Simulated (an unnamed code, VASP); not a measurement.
## Two plane-wave programs on GaN

POSCAR

```
GaN
1.0
   -3.1799996605      0.0000000000      0.0000000000
   -1.5899998302     -2.7539604900      0.0000000000
   -3.1801586605     -1.8360654587     10.3320000000
Ga N
4 4
Direct
   -0.2708635417     -0.2708635417      0.9062500000
    0.0624864583      0.0624864583      0.4062500000
    0.5624947917      0.5624947917      0.1562500000
    0.2291447917      0.2291447917      0.6562500000
    0.2708302083      0.2708302083      0.0937500000
   -0.0625197917     -0.0625197917      0.5937500000
    0.4374885417      0.4374885417      0.3437500000
    0.1041385417      0.1041385417      0.8437500000
```

File INCAR.step1:

```
  PREC = Accurate
  ENCUT = 520
  ISMEAR = 0
  SIGMA = 0.05
  LREAL = False
  LASPH = True
  NELM = 100
  NBANDS = 46
  GGA = PE
  ALGO = Normal
  EDIFF = 1E-4
  LWAVE = True
  LCHARG = False
```

INCAR.step2

```
  PREC = Accurate
  ENCUT = 520
  EDIFF = 1E-6
  ISMEAR = 0
  SIGMA = 0.05
  LREAL = False
  LASPH = True
  NELM = 100
  ALGO = Normal
  ISIF = 2
  LWAVE = False
  LCHARG = False
  METAGGA = R2SCAN
  LMIXTAU = True
  NBANDS = 46
  ISTART = 1
```

File KPOINTS:

```
Automatic mesh
0
Gamma
  10 10 3
```

Input for the unnamed code:

```yaml
crystal:
  lattice:
    - [-3.1799996605, 0.0, 0.0]
    - [-1.5899998302, -2.75396049, 0.0]
    - [-3.1801586605, -1.8360654587, 10.332]
  atoms:
    - { symbol: Ga, position: [-0.2708635417, -0.2708635417, 0.90625] }
    - { symbol: Ga, position: [0.0624864583, 0.0624864583, 0.40625] }
    - { symbol: Ga, position: [0.5624947917, 0.5624947917, 0.15625] }
    - { symbol: Ga, position: [0.2291447917, 0.2291447917, 0.65625] }
    - { symbol: "N", position: [0.2708302083, 0.2708302083, 0.09375] }
    - { symbol: "N", position: [-0.0625197917, -0.0625197917, 0.59375] }
    - { symbol: "N", position: [0.4374885417, 0.4374885417, 0.34375] }
    - { symbol: "N", position: [0.1041385417, 0.1041385417, 0.84375] }
basis:
  ecutwfc: 500
kpoints:
  mp_grid: { grid: [10, 10, 3] }
hamiltonian:
  xc: r2scan
scf:
  occupations: { method: gaussian, width: 0.05 }
output:
  forces: true
  stress: true
  eigenvalues: true
```

Alike in both runs: task single point; functional r2SCAN; k mesh 10 × 10 × 3; occupations gaussian, width 0.05 eV; no spin polarisation.

|  | VASP | unnamed code |
| --- | --- | --- |
| version | VASP 6.6.1 | unnamed code |
| potentials or method | VASP PAW PBE potentials, release 64 (Ga_d, N), cutoff 520 eV | scalar-relativistic, plane waves, PAW |
| valence electrons in the cell | 72 | 72 |

```tsv
	VASP	unnamed code	unnamed code less VASP
gap on the k mesh at the Fermi level (eV)	1.69	1.70	+0.008
least direct gap on the mesh (eV)	1.69	1.70	+0.008
pressure (GPa)	0.4	-0.6	-1.01
traceless stress, the component that is largest in VASP (GPa)	5.40	5.60	+0.203
rms of the force components (eV/Å)	0.291	0.289	-0.0023
```

VASP's potentials were made for PBE, not for r2SCAN. Atom by atom the forces differ by 0.015 eV/Å (rms over components). With one functional, cell and mesh, what is left measures potentials, basis and numerics.

Run times:

- unnamed code: 38 s of wall time on 2 threads of a virtual AMD Turin (Zen 5), started by `dft run input.yaml --threads 2 --pin off --max-ram 5120MiB --backend cpu --events-out ev --progress --plain --runs-dir out`.

Each run was timed once on a host shared with other jobs, which can slow it. A time includes anything else that the run computed. The unnamed code was a development build.
